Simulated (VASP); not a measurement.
# InGaSeS4 (Imma) in VASP: single point with PBE

Aim: the single point of InGaSeS4 with PBE.

Everything below comes from runs of VASP 6.6.1. Logs are shortened: lines on timing, memory, paths and dates and some standing lists are left out, and cuts for length are marked.

## 1. The cell of the first run

It takes space group Imma (No. 74, orthorhombic). Conventional cell: a = 7.420 Å, b = 8.262 Å, c = 10.209 Å, α = 90.00°, β = 90.00°, γ = 90.00°. Within 3.5 Å of In (site symmetry 2/m) lie 6 S at 2.64 to 2.72 Å. Ga (site symmetry mm2) has 4 S at 2.31 to 2.41 Å within 3.1 Å. Within 3.3 Å of Se (site symmetry 2/m) lie 6 S at 2.52 to 2.78 Å. Within 3.1 Å of S (site symmetry m) lie 1 Ga at 2.31 Å and 1 In at 2.64 Å and 2 Se at 2.78 Å. S (site symmetry m) has 1 Ga at 2.41 Å and 1 Se at 2.52 Å and 2 In at 2.72 Å within 3.2 Å.

## 2. Single point, PBE

INCAR reads:

```
SYSTEM = InGaSeS4
PREC = Accurate
ENCUT = 500
EDIFF = 1E-6
ISMEAR = 0
SIGMA = 0.1
LREAL = .False.
LASPH = .True.
NELM = 120
ALGO = Normal
ISIF = 2
LWAVE = .False.
LCHARG = .True.
GGA = PE
LELF = .True.
LVHAR = .True.
NBANDS = 69
GGA_COMPAT = .False.
```

KPOINTS reads:

```
regular mesh
0
Gamma
  4 4 4
  0 0 0
```

POSCAR reads:

```
InGaSeS4
1.0
   -3.7100521838      4.1307982633      5.1043322718
    3.7100521838     -4.1307982633      5.1043322718
    3.7100521838      4.1307982633     -5.1043322718
In Ga Se S
2 2 2 8
Direct
    0.0000000000      0.0000000000      0.0000000000
    0.5000000000      0.0000000000      0.5000000000
    0.8883775043      0.6383775043      0.2500000000
    0.1116224957      0.3616224957      0.7500000000
    0.5000000000      0.5000000000      0.5000000000
    0.5000000000      0.0000000000      0.0000000000
    0.2407509992      0.7412119099      0.4995390893
    0.7416728206      0.7412119099      0.0004609107
    0.7468561522      0.7573741742      0.5105180221
    0.7468561522      0.2363381301      0.9894819779
    0.7592490008      0.2587880901      0.5004609107
    0.2583271794      0.2587880901      0.9995390893
    0.2531438478      0.2426258258      0.4894819779
    0.2531438478      0.7636618699      0.0105180221
```

Potentials or basis: VASP PAW PBE potentials, release 64 (In_d, Ga_d, Se, S).

Launch:

```console
$ cat potpaw_PBE.64/In_d/POTCAR potpaw_PBE.64/Ga_d/POTCAR potpaw_PBE.64/Se/POTCAR potpaw_PBE.64/S/POTCAR > POTCAR
$ mpirun -np 1 vasp_std > vasp.out
```

OUTCAR:

```text
SYSTEM = InGaSeS4
   PREC = Accurate
   ENCUT = 500
   EDIFF = 1E-6
   ISMEAR = 0
   LREAL = .False.
   LASPH = .True.
   NELM = 120
   ISIF = 2
   GGA = PE

 ion  position               nearest neighbor table
   1  0.000  0.000  0.000-   8 2.64  12 2.64   9 2.72  13 2.72  10 2.72  14 2.72
   2  0.500  0.000  0.500-   7 2.64  11 2.64  10 2.72  14 2.72  13 2.72   9 2.72
   3  0.888  0.638  0.250-   7 2.31   8 2.31  10 2.41   9 2.41
   4  0.112  0.362  0.750-  11 2.31  12 2.31  14 2.41  13 2.41
   5  0.500  0.500  0.500-   9 2.52  13 2.52   8 2.78  11 2.78   7 2.78  12 2.78
   6  0.500  0.000  0.000-  10 2.52  14 2.52  11 2.78  12 2.78   8 2.78   7 2.78
   7  0.241  0.741  0.500-   3 2.31   2 2.64   6 2.78   5 2.78
   8  0.742  0.741  0.000-   3 2.31   1 2.64   6 2.78   5 2.78
   9  0.747  0.757  0.511-   3 2.41   5 2.52   1 2.72   2 2.72
  10  0.747  0.236  0.989-   3 2.41   6 2.52   1 2.72   2 2.72
  11  0.759  0.259  0.500-   4 2.31   2 2.64   5 2.78   6 2.78
  12  0.258  0.259  1.000-   4 2.31   1 2.64   5 2.78   6 2.78
  13  0.253  0.243  0.489-   4 2.41   5 2.52   1 2.72   2 2.72
  14  0.253  0.764  0.011-   4 2.41   6 2.52   1 2.72   2 2.72

  LATTYP: Found a body centered orthorhombic cell.
 ALAT       =     7.4201043676
 B/A-ratio  =     1.1134070516
 C/A-ratio  =     1.3758114493

  Lattice vectors:

 A1 = (  -3.7100521838,   4.1307982633,   5.1043322718)
 A2 = (   3.7100521838,  -4.1307982633,   5.1043322718)
 A3 = (   3.7100521838,   4.1307982633,  -5.1043322718)

Analysis of symmetry for initial positions (statically):
=====================================================================
 Subroutine PRICEL returns:
 Original cell was already a primitive cell.

 Routine SETGRP: Setting up the symmetry group for a
 body centered orthorhombic supercell.

 Subroutine GETGRP returns: Found  8 space group operations
 (whereof  4 operations were pure point group operations)
 out of a pool of  8 trial point group operations.

The static configuration has the point symmetry C_2h.
 The point group associated with its full space group is D_2h.

Analysis of symmetry for dynamics (positions and initial velocities):
=====================================================================
 Subroutine PRICEL returns:
 Original cell was already a primitive cell.

 Routine SETGRP: Setting up the symmetry group for a
 body centered orthorhombic supercell.

 Subroutine GETGRP returns: Found  8 space group operations
 (whereof  4 operations were pure point group operations)
 out of a pool of  8 trial point group operations.

The dynamic configuration has the point symmetry C_2h.
 The point group associated with its full space group is D_2h.

 Subroutine INISYM returns: Found  8 space group operations
 (whereof  4 operations are pure point group operations),
 and found     1 'primitive' translations

----------------------------------------------------------------------------------------

                                     Primitive cell

  volume of cell :     312.9053

  direct lattice vectors                    reciprocal lattice vectors
    -3.710052184  4.130798263  5.104332272     0.000000000  0.121041980  0.097956005
     3.710052184 -4.130798263  5.104332272     0.134768994  0.000000000  0.097956005
     3.710052184  4.130798263 -5.104332272     0.134768994  0.121041980  0.000000000

  length of vectors
     7.542028205  7.542028205  7.542028205     0.155713005  0.166607505  0.181145915

  position of ions in fractional coordinates (direct lattice)
     0.000000000  0.000000000  0.000000000
     0.500000000  0.000000000  0.500000000
     0.888377504  0.638377504  0.250000000
     0.111622496  0.361622496  0.750000000
     0.500000000  0.500000000  0.500000000
     0.500000000  0.000000000  0.000000000
     0.240750999  0.741211910  0.499539089
     0.741672821  0.741211910  0.000460911
     0.746856152  0.757374174  0.510518022
     0.746856152  0.236338130  0.989481978
     0.759249001  0.258788090  0.500460911
     0.258327179  0.258788090  0.999539089
     0.253143848  0.242625826  0.489481978
     0.253143848  0.763661870  0.010518022

  ion indices of the primitive-cell ions
   primitive index   ion index
                 1           1
                 2           2
                 3           3
                 4           4
                 5           5
                 6           6
                 7           7
                 8           8
                 9           9
                10          10
                11          11
                12          12
                13          13
                14          14

----------------------------------------------------------------------------------------

 KPOINTS: regular mesh

Automatic generation of k-mesh.
 Grid dimensions read from file:
 generate k-points for:    4    4    4

 Generating k-lattice:

  Cartesian coordinates                     Fractional coordinates (reciprocal lattice)
     0.000000000  0.030260495  0.024489001     0.250000000  0.000000000  0.000000000
     0.033692248  0.000000000  0.024489001     0.000000000  0.250000000 -0.000000000
     0.033692248  0.030260495  0.000000000     0.000000000 -0.000000000  0.250000000

  Length of vectors
     0.038928251  0.041651876  0.045286479

  Shift w.r.t. Gamma in fractional coordinates (k-lattice)
     0.000000000  0.000000000  0.000000000

 Subroutine IBZKPT returns following result:
 ===========================================

 Found     18 irreducible k-points:

 Following reciprocal coordinates:
            Coordinates               Weight
  0.000000  0.000000  0.000000      1.000000
  0.250000 -0.000000  0.000000      4.000000
  0.500000 -0.000000  0.000000      2.000000
  0.000000  0.250000  0.000000      4.000000
  0.250000  0.250000  0.000000      8.000000
  0.500000  0.250000  0.000000      8.000000
[... 10 lines left out ...]
 -0.250000 -0.250000  0.250000      2.000000
  0.500000  0.500000  0.500000      1.000000
   k-points           NKPTS =     18   k-points in BZ     NKDIM =     18   number of bands    NBANDS=     69
   number of dos      NEDOS =    301   number of ions     NIONS =     14
   total plane-waves  NPLWV = 175616
   dimension x,y,z NGX =    56 NGY =   56 NGZ =   56
   dimension x,y,z NGXF=   112 NGYF=  112 NGZF=  112
   ions per type =               2   2   2   8
   NGX,Y,Z   is equivalent  to a cutoff of  12.34, 12.34, 12.34 a.u.
   NGXF,Y,Z  is equivalent  to a cutoff of  24.69, 24.69, 24.69 a.u.
 SYSTEM =  InGaSeS4
   PREC   = accura    normal or accurate (medium, high low for compatibility)
   ISTART =      0    job   : 0-new  1-cont  2-samecut
   ICHARG =      2    charge: 1-file 2-atom 10-const
   ISPIN  =      1    spin polarized calculation?
   LNONCOLLINEAR =      F non collinear calculations
   LSORBIT =      F    spin-orbit coupling
   LASPH  =      T    aspherical Exc in radial PAW
   ENCUT  =  500.0 eV  36.75 Ry    6.06 a.u.  13.75 13.75 13.75*2*pi/ulx,y,z
   NELM   =    120;   NELMIN=  2; NELMDL= -5     # of ELM steps
   EDIFF  = 0.1E-05   stopping-criterion for ELM
   LREAL  =      F    real-space projection
   EDIFFG = 0.1E-04   stopping-criterion for IOM
   NSW    =      0    number of steps for IOM
   IBRION =     -1    ionic relax: 0-MD 1-quasi-New 2-CG
   NFREE  =      0    steps in history (QN), initial steepest desc. (CG)
   ISIF   =      2    stress and relaxation
   ISYM   =      2    0-nonsym 1-usesym 2-fastsym
   POTIM  = 0.5000    time-step for ionic-motion
   TEBEG  =    0.0;   TEEND  =   0.0 temperature during run
   PSTRESS=    0.0 pullay stress
   NELECT =     112.0000    total number of electrons
   NUPDOWN=      -1.0000    fix difference up-down
   EMIN   =  10.00;   EMAX   =-10.00  energy-range for DOS
   EFERMI =   0.00;   METHOD = LEGACY
   ISMEAR =     0;   SIGMA  =   0.10  broadening in eV -4-tet -1-fermi 0-gaus
   EFERMI_NEDOS =   21; number of points for ismear=-14 and -15
   IALGO  =     38    algorithm
   IMIX   =      4    mixing-type and parameters
     AMIX     =   0.40;   BMIX     =  1.00
     AMIX_MAG =   1.60;   BMIX_MAG =  1.00
  volume/ion in A,a.u.               =      22.35       150.83
  Fermi-wavevector in a.u.,A,eV,Ry     =   1.162367  2.196555 18.382785  1.351097
  Thomas-Fermi vector in A             =   2.298929
   LORBIT       =      0    0 simple, 1 ext, 2 COOP (PROOUT), +10 PAW based schemes
   GGA     = PE    functional components
   LHFCALC =     F    Hartree Fock is set to
   AEXX    =    0.0000 exact exchange contribution
   IVDW    =     0    specifies the selected vdW correction
   LEPSILON=     F    determine dielectric tensor
   LRPA    =     F    only Hartree local field effects (RPA)
 non-spin polarized calculation
 Gauss-broadening in eV      SIGMA  =   0.10
  energy-cutoff  :      500.00
  volume of cell :      312.91
 maximum number of plane-waves:      7974
 NGX is ok and might be reduce to    56

 number of electron     111.9999980 magnetization

 Free energy of the ion-electron system (eV)
  ---------------------------------------------------
  ext. energy  EPLUGINS =         0.00000000
  ---------------------------------------------------
  free energy    TOTEN  =       -52.91903264 eV

  energy without entropy =      -52.89747166  energy(sigma->0) =      -52.90825215

 E-fermi :   5.0498     XC(G=0):  -9.5479

 val. band max:        5.0386506868   @ k =   0.2500  -0.0000   0.0000
 cond. band min:       5.1077099268   @ k =   0.0000   0.0000   0.0000
 fundamental gap:      0.0690592400
 Fermi energy:         5.0498397596

 k-point     1 :       0.0000    0.0000    0.0000
  band No.  band energies     occupation
      1     -10.5526      2.00000
      2     -10.5202      2.00000
      3     -10.4232      2.00000
      4     -10.3917      2.00000
      5     -10.3645      2.00000
      6     -10.3336      2.00000
[... 1267 lines left out ...]
     67       9.3558      0.00000
     68       9.8541      0.00000
 [bands above 68 left out]

------------------------ aborting loop because EDIFF is reached ----------------------------------------

  FORCE on cell =-STRESS in cart. coord.  units (eV):
  Direction    XX          YY          ZZ          XY          YZ          ZX
  --------------------------------------------------------------------------------------
  -------------------------------------------------------------------------------------
  Total        1.0784206      2.1307421     -2.4275062      0.0000000      0.0000000      0.0000000
  in kB        5.5218654     10.9100952    -12.4296240      0.0000000      0.0000000      0.0000000
  external PRESSURE =       1.3341122 kB  Pullay stress =       0.0000000 kB

 VOLUME and BASIS-vectors are now :
 -----------------------------------------------------------------------------
  energy-cutoff  :      500.00
  volume of cell :      312.91
      direct lattice vectors                 reciprocal lattice vectors
    -3.710052184  4.130798263  5.104332272     0.000000000  0.121041980  0.097956005
     3.710052184 -4.130798263  5.104332272     0.134768994  0.000000000  0.097956005
     3.710052184  4.130798263 -5.104332272     0.134768994  0.121041980  0.000000000

 POSITION                                       TOTAL-FORCE (eV/Angst)
 -----------------------------------------------------------------------------------
      0.00000      0.00000      0.00000        -0.000000     -0.000000      0.000000
      0.00000      4.13080      0.00000        -0.000000     -0.000000      0.000000
     -0.00000      2.06540      6.51698        -0.000000     -0.000000      0.158684
      3.71005      2.06540     -1.41265        -0.000000      0.000000     -0.158684
      1.85503      2.06540      2.55217        -0.000000     -0.000000      0.000000
     -1.85503      2.06540      2.55217        -0.000000     -0.000000      0.000000
      3.71005     -0.00381      2.46245         0.000000     -0.089713     -0.028767
      0.00000      0.00381      7.56678         0.000000      0.089713     -0.028767
      1.93307      2.06540      5.07224         0.021805     -0.000000     -0.139704
      1.77698      6.19620     -0.03209        -0.021805     -0.000000     -0.139704
      0.00000      4.13461      2.64188        -0.000000      0.089713      0.028767
      3.71005      4.12699     -2.46245        -0.000000     -0.089713      0.028767
      1.77698      2.06540      0.03209        -0.021805     -0.000000      0.139704
      1.93307     -2.06540      5.13643         0.021805      0.000000      0.139704
 -----------------------------------------------------------------------------------
    total drift:                               -0.000000      0.000000      0.000000

  FREE ENERGIE OF THE ION-ELECTRON SYSTEM (eV)
  ---------------------------------------------------
  free  energy   TOTEN  =       -52.9190326418 eV

  energy  without entropy=      -52.8974716633  energy(sigma->0) =      -52.90825215
```

Run time: 8.9 min. Hardware: 1 thread of Oxide Virtual Turin-like, shared host; peak memory 0.6 GiB.

What came out:

* Free energy: -52.9190 eV
* Pressure: 0.1 GPa
* Largest force: 0.159 eV/Å
* Band gap on the k mesh: zero (bands 56 and 57 overlap by 0.34 eV)

Forces in eV/Å, atoms in the order of the input:
```
In   0.000  0.000  0.000
In   0.000  0.000  0.000
Ga   0.000  0.000  0.159
Ga   0.000  0.000 -0.159
Se   0.000  0.000  0.000
Se   0.000  0.000  0.000
S    0.000 -0.090 -0.029
S    0.000  0.090 -0.029
S    0.022  0.000 -0.140
S   -0.022  0.000 -0.140
S    0.000  0.090  0.029
S    0.000 -0.090  0.029
S   -0.022  0.000  0.140
S    0.022  0.000  0.140
```

Stress tensor (GPa, compression positive):
```
 0.55  0.00  0.00
 0.00  1.09  0.00
 0.00  0.00 -1.24
```

Caveat: spin-orbit coupling is left out, which moves the levels of the heavy elements.

The gap in the log of VASP goes by the Fermi energy; the results here count the filled bands.